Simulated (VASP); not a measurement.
# La3AlBi (Pm-3m) in VASP: single point with LDA

Aim: the single point of La3AlBi with LDA.

Everything below comes from runs of VASP 6.6.1. Logs are shortened: lines on timing, memory, paths and dates and some standing lists are left out, and cuts for length are marked.

### Step 1. The cell of the first run

The structure is cubic, space group Pm-3m (No. 221). Conventional cell: a = 5.939 Å, b = 5.939 Å, c = 5.939 Å, α = 90.00°, β = 90.00°, γ = 90.00°. Al (site symmetry m-3m) has 12 La at 4.20 Å and 8 Bi at 5.14 Å within 5.5 Å. Bi (site symmetry m-3m) has 6 La at 2.97 Å within 3.9 Å. La (site symmetry 4/mmm) has 2 Bi at 2.97 Å within 3.9 Å.

### Step 2. Single point, LDA

File INCAR:

```
PREC     = Accurate       # precision mode
ENCUT    = 520            # plane-wave cutoff, eV
EDIFF    = 1E-6           # SCF threshold, eV
ISMEAR   = 0              # smearing method
SIGMA    = 0.05           # smearing width, eV
LREAL    = F              # projectors in reciprocal space
LASPH    = T              # aspherical terms in the spheres
NELM     = 100            # most SCF steps
ALGO     = Normal         # electronic algorithm
ISIF     = 2              # what is computed and relaxed
LWAVE    = F              # write WAVECAR
LCHARG   = T              # write CHGCAR
LELF     = T              # ELF
LVHAR    = T            
NBANDS   = 34             # bands
```

File KPOINTS:

```
Automatic mesh
0
Gamma
  5 5 5
```

File POSCAR:

```
La3AlBi
1.0
    5.9389292858      0.0000000000      0.0000000000
    0.0000000000      5.9389292858      0.0000000000
    0.0000000000      0.0000000000      5.9389292858
Al Bi La
1 1 3
Direct
    0.0000000000      0.0000000000      0.0000000000
    0.5000000000      0.5000000000      0.5000000000
    0.5000000000      0.5000000000      0.0000000000
    0.0000000000      0.5000000000      0.5000000000
    0.5000000000      0.0000000000      0.5000000000
```

Potentials or basis: VASP PAW LDA potentials, release 64 (Al, Bi_d, La).

Started as:

```
$ cat potpaw_LDA.64/Al/POTCAR potpaw_LDA.64/Bi_d/POTCAR potpaw_LDA.64/La/POTCAR > POTCAR
$ mpirun -np 1 vasp_std > vasp.out
```

OUTCAR:

```text
PREC = Accurate
   ENCUT = 520
   EDIFF = 1E-6
   ISMEAR = 0
   LREAL = F
   LASPH = T
   NELM = 100
   ISIF = 2

 ion  position               nearest neighbor table
   1  0.000  0.000  0.000-
   2  0.500  0.500  0.500-   3 2.97   4 2.97   5 2.97   3 2.97   5 2.97   4 2.97
   3  0.500  0.500  0.000-   2 2.97   2 2.97
   4  0.000  0.500  0.500-   2 2.97   2 2.97
   5  0.500  0.000  0.500-   2 2.97   2 2.97

  LATTYP: Found a simple cubic cell.
 ALAT       =     5.9389292858

  Lattice vectors:

 A1 = (   5.9389292858,   0.0000000000,   0.0000000000)
 A2 = (   0.0000000000,   5.9389292858,   0.0000000000)
 A3 = (   0.0000000000,   0.0000000000,   5.9389292858)

Analysis of symmetry for initial positions (statically):
=====================================================================
 Subroutine PRICEL returns:
 Original cell was already a primitive cell.

 Routine SETGRP: Setting up the symmetry group for a
 simple cubic supercell.

 Subroutine GETGRP returns: Found 48 space group operations
 (whereof 48 operations were pure point group operations)
 out of a pool of 48 trial point group operations.

The static configuration has the point symmetry O_h .

Analysis of symmetry for dynamics (positions and initial velocities):
=====================================================================
 Subroutine PRICEL returns:
 Original cell was already a primitive cell.

 Routine SETGRP: Setting up the symmetry group for a
 simple cubic supercell.

 Subroutine GETGRP returns: Found 48 space group operations
 (whereof 48 operations were pure point group operations)
 out of a pool of 48 trial point group operations.

The dynamic configuration has the point symmetry O_h .

 Subroutine INISYM returns: Found 48 space group operations
 (whereof 48 operations are pure point group operations),
 and found     1 'primitive' translations

----------------------------------------------------------------------------------------

                                     Primitive cell

  volume of cell :     209.4713

  direct lattice vectors                    reciprocal lattice vectors
     5.938929286  0.000000000  0.000000000     0.168380520  0.000000000  0.000000000
     0.000000000  5.938929286  0.000000000     0.000000000  0.168380520  0.000000000
     0.000000000  0.000000000  5.938929286     0.000000000  0.000000000  0.168380520

  length of vectors
     5.938929286  5.938929286  5.938929286     0.168380520  0.168380520  0.168380520

  position of ions in fractional coordinates (direct lattice)
     0.000000000  0.000000000  0.000000000
     0.500000000  0.500000000  0.500000000
     0.500000000  0.500000000  0.000000000
     0.000000000  0.500000000  0.500000000
     0.500000000  0.000000000  0.500000000

  ion indices of the primitive-cell ions
   primitive index   ion index
                 1           1
                 2           2
                 3           3
                 4           4
                 5           5

----------------------------------------------------------------------------------------

 KPOINTS: Automatic mesh

Automatic generation of k-mesh.
 Grid dimensions read from file:
 generate k-points for:    5    5    5

 Generating k-lattice:

  Cartesian coordinates                     Fractional coordinates (reciprocal lattice)
     0.033676104  0.000000000  0.000000000     0.200000000  0.000000000  0.000000000
     0.000000000  0.033676104  0.000000000     0.000000000  0.200000000  0.000000000
     0.000000000  0.000000000  0.033676104     0.000000000  0.000000000  0.200000000

  Length of vectors
     0.033676104  0.033676104  0.033676104

  Shift w.r.t. Gamma in fractional coordinates (k-lattice)
     0.000000000  0.000000000  0.000000000

 Subroutine IBZKPT returns following result:
 ===========================================

 Found     10 irreducible k-points:

 Following reciprocal coordinates:
            Coordinates               Weight
  0.000000  0.000000  0.000000      1.000000
  0.200000  0.000000  0.000000      6.000000
  0.400000  0.000000  0.000000      6.000000
  0.200000  0.200000  0.000000     12.000000
  0.400000  0.200000  0.000000     24.000000
  0.400000  0.400000  0.000000     12.000000
  0.200000  0.200000  0.200000      8.000000
  0.400000  0.200000  0.200000     24.000000
  0.400000  0.400000  0.200000     24.000000
  0.400000  0.400000  0.400000      8.000000
   k-points           NKPTS =     10   k-points in BZ     NKDIM =     10   number of bands    NBANDS=     34
   number of dos      NEDOS =    301   number of ions     NIONS =      5
   total plane-waves  NPLWV = 110592
   dimension x,y,z NGX =    48 NGY =   48 NGZ =   48
   dimension x,y,z NGXF=    96 NGYF=   96 NGZF=   96
   ions per type =               1   1   3
   NGX,Y,Z   is equivalent  to a cutoff of  13.44, 13.44, 13.44 a.u.
   NGXF,Y,Z  is equivalent  to a cutoff of  26.87, 26.87, 26.87 a.u.
 SYSTEM =  unknown system
   PREC   = accura    normal or accurate (medium, high low for compatibility)
   ISTART =      0    job   : 0-new  1-cont  2-samecut
   ICHARG =      2    charge: 1-file 2-atom 10-const
   ISPIN  =      1    spin polarized calculation?
   LNONCOLLINEAR =      F non collinear calculations
   LSORBIT =      F    spin-orbit coupling
   LASPH  =      T    aspherical Exc in radial PAW
   ENCUT  =  520.0 eV  38.22 Ry    6.18 a.u.  11.04 11.04 11.04*2*pi/ulx,y,z
   NELM   =    100;   NELMIN=  2; NELMDL= -5     # of ELM steps
   EDIFF  = 0.1E-05   stopping-criterion for ELM
   LREAL  =      F    real-space projection
[... 7 lines left out ...]
   TEBEG  =    0.0;   TEEND  =   0.0 temperature during run
   PSTRESS=    0.0 pullay stress
   NELECT =      51.0000    total number of electrons
   NUPDOWN=      -1.0000    fix difference up-down
   EMIN   =  10.00;   EMAX   =-10.00  energy-range for DOS
   EFERMI =   0.00;   METHOD = LEGACY
   ISMEAR =     0;   SIGMA  =   0.05  broadening in eV -4-tet -1-fermi 0-gaus
   EFERMI_NEDOS =   21; number of points for ismear=-14 and -15
   IALGO  =     38    algorithm
   IMIX   =      4    mixing-type and parameters
     AMIX     =   0.40;   BMIX     =  1.00
     AMIX_MAG =   1.60;   BMIX_MAG =  1.00
  volume/ion in A,a.u.               =      41.89       282.72
  Fermi-wavevector in a.u.,A,eV,Ry     =   1.022249  1.931771 14.217996  1.044993
  Thomas-Fermi vector in A             =   2.155918
   LORBIT       =      0    0 simple, 1 ext, 2 COOP (PROOUT), +10 PAW based schemes
   GGA     = CA    functional components
   LHFCALC =     F    Hartree Fock is set to
   AEXX    =    0.0000 exact exchange contribution
   IVDW    =     0    specifies the selected vdW correction
   LEPSILON=     F    determine dielectric tensor
   LRPA    =     F    only Hartree local field effects (RPA)
 non-spin polarized calculation
 Gauss-broadening in eV      SIGMA  =   0.05
  energy-cutoff  :      520.00
  volume of cell :      209.47
 maximum number of plane-waves:      5682
 NGX is ok and might be reduce to    48

 number of electron      50.9999996 magnetization

 Free energy of the ion-electron system (eV)
  ---------------------------------------------------
  ext. energy  EPLUGINS =         0.00000000
  ---------------------------------------------------
  free energy    TOTEN  =       -23.95416901 eV

  energy without entropy =      -23.94396384  energy(sigma->0) =      -23.94906643

 E-fermi :   4.9868     XC(G=0):  -8.7117

 val. band max:        4.9840873601   @ k =   0.2000   0.2000   0.2000
 cond. band min:       5.0083325346   @ k =   0.2000   0.2000   0.0000
 fundamental gap:      0.0242451745
 Fermi energy:         4.9868498997

 k-point     1 :       0.0000    0.0000    0.0000
  band No.  band energies     occupation
      1     -28.1704      2.00000
      2     -28.1175      2.00000
      3     -28.1175      2.00000
      4     -17.5744      2.00000
      5     -17.5744      2.00000
      6     -17.4645      2.00000
[... 26 lines left out ...]
     33       6.2280      0.00000
     34       6.2335      0.00000

 k-point     2 :       0.2000    0.0000    0.0000
  band No.  band energies     occupation
      1     -28.1653      2.00000
      2     -28.1204      2.00000
      3     -28.1175      2.00000
      4     -17.6034      2.00000
      5     -17.5744      2.00000
      6     -17.4655      2.00000
[... 26 lines left out ...]
     33       6.2210      0.00000
     34       6.2366      0.00000

 k-point     3 :       0.4000    0.0000    0.0000
  band No.  band energies     occupation
      1     -28.1551      2.00000
      2     -28.1272      2.00000
      3     -28.1175      2.00000
      4     -17.6495      2.00000
      5     -17.5744      2.00000
      6     -17.4672      2.00000
[... 26 lines left out ...]
     33       6.1355      0.00000
     34       6.1843      0.00000

 k-point     4 :       0.2000    0.2000    0.0000
  band No.  band energies     occupation
      1     -28.1605      2.00000
      2     -28.1214      2.00000
      3     -28.1191      2.00000
      4     -17.6172      2.00000
      5     -17.5891      2.00000
      6     -17.4666      2.00000
[... 26 lines left out ...]
     33       6.2086      0.00000
     34       6.2230      0.00000

 k-point     5 :       0.4000    0.2000    0.0000
  band No.  band energies     occupation
      1     -28.1507      2.00000
      2     -28.1272      2.00000
      3     -28.1197      2.00000
      4     -17.6579      2.00000
      5     -17.5939      2.00000
      6     -17.4683      2.00000
[... 26 lines left out ...]
     33       6.1957      0.00000
     34       6.2215      0.00000

 k-point     6 :       0.4000    0.4000    0.0000
  band No.  band energies     occupation
      1     -28.1411      2.00000
      2     -28.1278      2.00000
      3     -28.1251      2.00000
      4     -17.6832      2.00000
      5     -17.6133      2.00000
      6     -17.4700      2.00000
[... 26 lines left out ...]
     33       6.1842      0.00000
     34       6.1989      0.00000

 k-point     7 :       0.2000    0.2000    0.2000
  band No.  band energies     occupation
      1     -28.1561      2.00000
      2     -28.1214      2.00000
      3     -28.1214      2.00000
      4     -17.6172      2.00000
      5     -17.6172      2.00000
      6     -17.4666      2.00000
[... 26 lines left out ...]
     33       6.2141      0.00000
     34       6.2301      0.00000

 k-point     8 :       0.4000    0.2000    0.2000
  band No.  band energies     occupation
      1     -28.1468      2.00000
      2     -28.1272      2.00000
      3     -28.1214      2.00000
      4     -17.6622      2.00000
      5     -17.6172      2.00000
      6     -17.4683      2.00000
[... 26 lines left out ...]
     33       6.2001      0.00000
     34       6.2177      0.00000

 k-point     9 :       0.4000    0.4000    0.2000
  band No.  band energies     occupation
      1     -28.1383      2.00000
      2     -28.1277      2.00000
      3     -28.1257      2.00000
      4     -17.6832      2.00000
      5     -17.6402      2.00000
      6     -17.4700      2.00000
[... 26 lines left out ...]
     33       6.1820      0.00000
     34       6.2171      0.00000

 k-point    10 :       0.4000    0.4000    0.4000
  band No.  band energies     occupation
      1     -28.1328      2.00000
      2     -28.1277      2.00000
      3     -28.1277      2.00000
      4     -17.6832      2.00000
      5     -17.6832      2.00000
      6     -17.4700      2.00000
[... 26 lines left out ...]
     33       6.2001      0.00000
     34       6.2113      0.00000

------------------------ aborting loop because EDIFF is reached ----------------------------------------

  FORCE on cell =-STRESS in cart. coord.  units (eV):
  Direction    XX          YY          ZZ          XY          YZ          ZX
  --------------------------------------------------------------------------------------
  -------------------------------------------------------------------------------------
  Total        0.0350294      0.0350294      0.0350294      0.0000000      0.0000000     -0.0000000
  in kB        0.2679285      0.2679285      0.2679285      0.0000000      0.0000000     -0.0000000
  external PRESSURE =       0.2679285 kB  Pullay stress =       0.0000000 kB

 VOLUME and BASIS-vectors are now :
 -----------------------------------------------------------------------------
  energy-cutoff  :      520.00
  volume of cell :      209.47
      direct lattice vectors                 reciprocal lattice vectors
     5.938929286  0.000000000  0.000000000     0.168380520  0.000000000  0.000000000
     0.000000000  5.938929286  0.000000000     0.000000000  0.168380520  0.000000000
     0.000000000  0.000000000  5.938929286     0.000000000  0.000000000  0.168380520

 POSITION                                       TOTAL-FORCE (eV/Angst)
 -----------------------------------------------------------------------------------
      0.00000      0.00000      0.00000         0.000000      0.000000      0.000000
      2.96946      2.96946      2.96946         0.000000      0.000000      0.000000
      2.96946      2.96946      0.00000         0.000000      0.000000      0.000000
      0.00000      2.96946      2.96946         0.000000      0.000000      0.000000
      2.96946      0.00000      2.96946         0.000000      0.000000      0.000000
 -----------------------------------------------------------------------------------
    total drift:                                0.000000     -0.000000     -0.000000

  FREE ENERGIE OF THE ION-ELECTRON SYSTEM (eV)
  ---------------------------------------------------
  free  energy   TOTEN  =       -23.9541690131 eV

  energy  without entropy=      -23.9439638445  energy(sigma->0) =      -23.94906643
```

It took 2.1 min on 1 thread of AMD EPYC 7R43 (Zen 3), shared host; peak memory 0.26 GiB.

What came out:

```yaml
Free_energy: -23.9542 eV
Pressure: 0.0 GPa
Band_gap_on_the_k_mesh: zero (an odd number of electrons rules out a gap without spin polarisation)
```

Caveat: spin-orbit coupling is left out, which moves the levels of the heavy elements.

The gap in the log of VASP goes by the Fermi energy; the results here count the filled bands.